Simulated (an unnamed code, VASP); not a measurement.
## PbO2 in VASP and in the unnamed code

File INCAR:

```
SYSTEM = PbO2
ALGO = Normal
EDIFF = 1E-6
ENCUT = 520
GGA = PE
ISIF = 2
ISMEAR = -1
LASPH = .TRUE.
LCHARG = .FALSE.
LREAL = .FALSE.
LWAVE = .FALSE.
NBANDS = 35
NELM = 100
PREC = Accurate
SIGMA = 0.02
```

Contents of KPOINTS:

```
k-points
0
G
  4 4 6
  0 0 0
```

The input POSCAR:

```
PbO2
1.0
    5.0310981087      0.0000000000      0.0000000000
    0.0000000000      5.0310981087      0.0000000000
    0.0000000000      0.0000000000      3.4061326180
Pb O
2 4
Direct
    0.0000000000      0.0000000000      0.0000000000
    0.5000000000      0.5000000000      0.5000000000
    0.3079664343      0.3079664343      0.0000000000
    0.1920335657      0.8079664343      0.5000000000
    0.8079664343      0.1920335657      0.5000000000
    0.6920335657      0.6920335657      0.0000000000
```

Input for the unnamed code:

```yaml
crystal:
  lattice:
    - [5.0310981087, 0.0, 0.0]
    - [0.0, 5.0310981087, 0.0]
    - [0.0, 0.0, 3.406132618]
  atoms:
    - { symbol: Pb, position: [0.0, 0.0, 0.0] }
    - { symbol: Pb, position: [0.5, 0.5, 0.5] }
    - { symbol: O, position: [0.3079664343, 0.3079664343, 0.0] }
    - { symbol: O, position: [0.1920335657, 0.8079664343, 0.5] }
    - { symbol: O, position: [0.8079664343, 0.1920335657, 0.5] }
    - { symbol: O, position: [0.6920335657, 0.6920335657, 0.0] }
kpoints:
  mp_grid: { grid: [4, 4, 6] }
hamiltonian:
  xc: pbe
scf:
  occupations: { method: fermi_dirac, width: 0.02 }
  n_extra_bands: 5
output:
  forces: true
  stress: true
  eigenvalues: true
```

Alike in both runs: task single point; functional PBE; k mesh 4 × 4 × 6; occupations fermi-dirac, width 0.02 eV; no spin polarisation.

```csv
,VASP,unnamed code
version,VASP 6.6.1,unnamed code
potentials or method,"VASP PAW PBE potentials, release 64 (Pb_d, O)","plane waves, PAW"
plane-wave cutoff (eV),520,420
valence electrons in the cell,52,52
```

|  | VASP | unnamed code | unnamed code less VASP |
| --- | --- | --- | --- |
| pressure (GPa) | 4.2 | 4.0 | -0.24 |
| traceless stress, the component that is largest in VASP (GPa) | 1.11 | 0.99 | -0.125 |
| rms of the force components (eV/Å) | 0.042 | 0.037 | -0.0053 |

Atom by atom the forces differ by 0.005 eV/Å (rms over components). The functional is the same, so the differences come from potentials, cutoffs and numerics.

Neither program's run includes spin-orbit coupling.

Cost of the runs:

- unnamed code: 3.2 s of wall time on 2 threads of an Arm Neoverse N1, started by `dft run input.yaml --threads 2 --pin off --max-ram 3686MiB --backend cpu --events-out ev --progress --plain --runs-dir out`.

Each run was timed once on a host shared with other jobs, which can slow it. A run may also have computed things that aren't shown. The unnamed code was a development build.
